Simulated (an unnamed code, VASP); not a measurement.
# Si5N: VASP beside the unnamed code

File INCAR:

```
ALGO     = Normal         # electronic algorithm
EDIFF    = 1E-7           # SCF threshold, eV
EDIFFG   = -0.04          # ionic threshold
ENCUT    = 600            # plane-wave cutoff, eV
GGA      = PE             # functional
IBRION   = 2              # ionic algorithm
ISIF     = 3              # what is computed and relaxed
ISMEAR   = 0              # smearing method
LASPH    = T              # aspherical terms in the spheres
LCHARG   = F              # write CHGCAR
LREAL    = F              # projectors in reciprocal space
LWAVE    = F              # write WAVECAR
NELM     = 100            # most SCF steps
NSW      = 90             # ionic steps
PREC     = Accurate       # precision mode
SIGMA    = 0.1            # smearing width, eV
```

Contents of KPOINTS:

```
k-points
0
Gamma
  4 4 4
```

File POSCAR:

```
Si5N
1.0
    0.0000000000      3.4506320000      3.4506320000
    3.4506320000      0.0000000000      3.4506320000
    3.4506320000      3.4506320000      0.0000000000
Si N
5 1
Direct
    0.6539812300      0.6539812300      0.6539812300
    0.6539812300      0.6539812300      0.0380563000
    0.6539812300      0.0380563000      0.6539812300
    0.0380563000      0.6539812300      0.6539812300
    0.0000000000      0.0000000000      0.0000000000
    0.5000000000      0.5000000000      0.5000000000
```

Input for the unnamed code:

```yaml
crystal:
  lattice:
    - [0.0, 3.450632, 3.450632]
    - [3.450632, 0.0, 3.450632]
    - [3.450632, 3.450632, 0.0]
  atoms:
    - { symbol: Si, position: [0.65398123, 0.65398123, 0.65398123] }
    - { symbol: Si, position: [0.65398123, 0.65398123, 0.0380563] }
    - { symbol: Si, position: [0.65398123, 0.0380563, 0.65398123] }
    - { symbol: Si, position: [0.0380563, 0.65398123, 0.65398123] }
    - { symbol: Si, position: [0.0, 0.0, 0.0] }
    - { symbol: "N", position: [0.5, 0.5, 0.5] }
basis:
  ecutwfc: 420
kpoints:
  mp_grid: { grid: [4, 4, 4] }
hamiltonian:
  xc: pbe
scf:
  occupations: { method: gaussian, width: 0.1 }
  lower_state_search: "off"
output:
  forces: true
  stress: true
  eigenvalues: true
relax:
  adjacent_minimum: "off"
  f_tol: 0.04
  max_steps: 70
  cell: { stress_tol: 0.4 }
```

Alike in both runs: task relaxation of cell and atoms; functional PBE; k mesh 4 × 4 × 4; occupations gaussian, width 0.1 eV; no spin polarisation.

```csv
,VASP,unnamed code
version,VASP 6.6.1,unnamed code
potentials or method,"VASP PAW PBE potentials, release 64 (Si, N), cutoff 600 eV","scalar-relativistic, plane waves, PAW"
valence electrons in the cell,25,25
```

```tsv
	VASP	unnamed code	unnamed code less VASP
gap on the k mesh at the Fermi level, each at its own relaxed structure (eV)	none	none	-
relaxed volume (Å³/atom)	18.08	18.08	+0.003
relaxed cell length with the largest relative difference (Å)	5.353	5.353	+0.0003
```

A gap of «none» marks a metal or a gap that the smearing closes.

The k mesh is coarse, so the values compare programs but aren't converged. Noted on VASP's run: the volume moved by over 15 %.

How long it took:

- unnamed code: 17 s of wall time on 1 thread of an Intel Xeon at 2.7 GHz, started by `dft run input.yaml --threads 1 --pin off --max-ram 2560MiB --backend cpu --events-out ev --progress --plain --runs-dir out`.

Each time is that of a single run on a shared host, so it is rough. The unnamed code's time covers its whole relaxation, of 9 steps. The unnamed code was a development build.
